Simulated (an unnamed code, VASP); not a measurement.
# Two plane-wave programs on Ga2O3

File POSCAR:

```
Ga2O3
1.0
    2.4923023535      1.3717214355      4.4590826443
   -2.4923023535      1.3717214355      4.4590826443
    0.0000000000     -2.9450728686      4.5238345589
Ga O
4 6
Direct
    0.3554023483      0.3554023483      0.3554023483
    0.1445976517      0.1445976517      0.1445976517
    0.6445976517      0.6445976517      0.6445976517
    0.8554023483      0.8554023483      0.8554023483
    0.5536262452      0.9463737548      0.2500000000
    0.2500000000      0.5536262452      0.9463737548
    0.9463737548      0.2500000000      0.5536262452
    0.4463737548      0.0536262452      0.7500000000
    0.7500000000      0.4463737548      0.0536262452
    0.0536262452      0.7500000000      0.4463737548
```

The input INCAR.step1:

```
SYSTEM = Ga2O3
ALGO = Normal ; EDIFF = 1E-4
ENCUT = 520 ; GGA = PE
ISMEAR = 0 ; LASPH = .TRUE.
LCHARG = .FALSE. ; LREAL = .FALSE.
LWAVE = .TRUE. ; NBANDS = 55
NELM = 100 ; PREC = Accurate
SIGMA = 0.05
```

Contents of INCAR.step2:

```
SYSTEM = Ga2O3
ALGO = Normal ; EDIFF = 1E-6
ENCUT = 520 ; ISIF = 2
ISMEAR = 0 ; ISTART = 1
LASPH = .TRUE. ; LCHARG = .FALSE.
LMIXTAU = .TRUE. ; LREAL = .FALSE.
LWAVE = .FALSE. ; METAGGA = R2SCAN
NBANDS = 55 ; NELM = 100
PREC = Accurate ; SIGMA = 0.05
```

File KPOINTS:

```
k-points
0
G
  6 6 6
  0 0 0
```

Input for the unnamed code:

```yaml
crystal:
  lattice:
    - [2.4923023535, 1.3717214355, 4.4590826443]
    - [-2.4923023535, 1.3717214355, 4.4590826443]
    - [0.0, -2.9450728686, 4.5238345589]
  atoms:
    - { symbol: Ga, position: [0.3554023483, 0.3554023483, 0.3554023483] }
    - { symbol: Ga, position: [0.1445976517, 0.1445976517, 0.1445976517] }
    - { symbol: Ga, position: [0.6445976517, 0.6445976517, 0.6445976517] }
    - { symbol: Ga, position: [0.8554023483, 0.8554023483, 0.8554023483] }
    - { symbol: O, position: [0.5536262452, 0.9463737548, 0.25] }
    - { symbol: O, position: [0.25, 0.5536262452, 0.9463737548] }
    - { symbol: O, position: [0.9463737548, 0.25, 0.5536262452] }
    - { symbol: O, position: [0.4463737548, 0.0536262452, 0.75] }
    - { symbol: O, position: [0.75, 0.4463737548, 0.0536262452] }
    - { symbol: O, position: [0.0536262452, 0.75, 0.4463737548] }
basis:
  ecutwfc: 500
kpoints:
  mp_grid: { grid: [6, 6, 6] }
hamiltonian:
  xc: r2scan
scf:
  occupations: { method: gaussian, width: 0.05 }
output:
  forces: true
  stress: true
  eigenvalues: true
```

Change from the starting cell: strain -0.0300 x Voigt [0, 0, 0, 1, 0, 0], atoms carried along.

Alike in both runs: task single point; functional r2SCAN; k mesh 6 × 6 × 6; occupations gaussian, width 0.05 eV; no spin polarisation.

```csv
,VASP,unnamed code
version,VASP 6.6.1,unnamed code
potentials or method,"VASP PAW PBE potentials, release 64 (Ga_d, O)","scalar-relativistic, plane waves, PAW"
plane-wave cutoff (eV),520,500
valence electrons in the cell,88,88
```

VASP gave:

* gap on the k mesh at the Fermi level (eV): 3.52
* least direct gap on the mesh (eV): 3.79
* pressure (GPa): 2.1
* traceless stress, the component that is largest in VASP (GPa): 3.37
* rms of the force components (eV/Å): 0.105

Which values does the unnamed code return?

gap on the k mesh at the Fermi level (eV): 3.53; least direct gap on the mesh (eV): 3.79; pressure (GPa): 0.2; traceless stress, the component that is largest in VASP (GPa): 3.24; rms of the force components (eV/Å): 0.096.

VASP's potentials were made for PBE, not for r2SCAN. Atom by atom the forces differ by 0.023 eV/Å (rms over components).

How long it took:

- unnamed code: 13 s of wall time on 2 threads of a virtual AMD Turin (Zen 5), started by `dft run input.yaml --threads 2 --pin off --max-ram 5120MiB --backend cpu --events-out ev --progress --plain --runs-dir out`.

Each time is that of a single run on a host shared with other jobs, which can slow it. A run may also have computed things that aren't shown. The unnamed code was a development build.
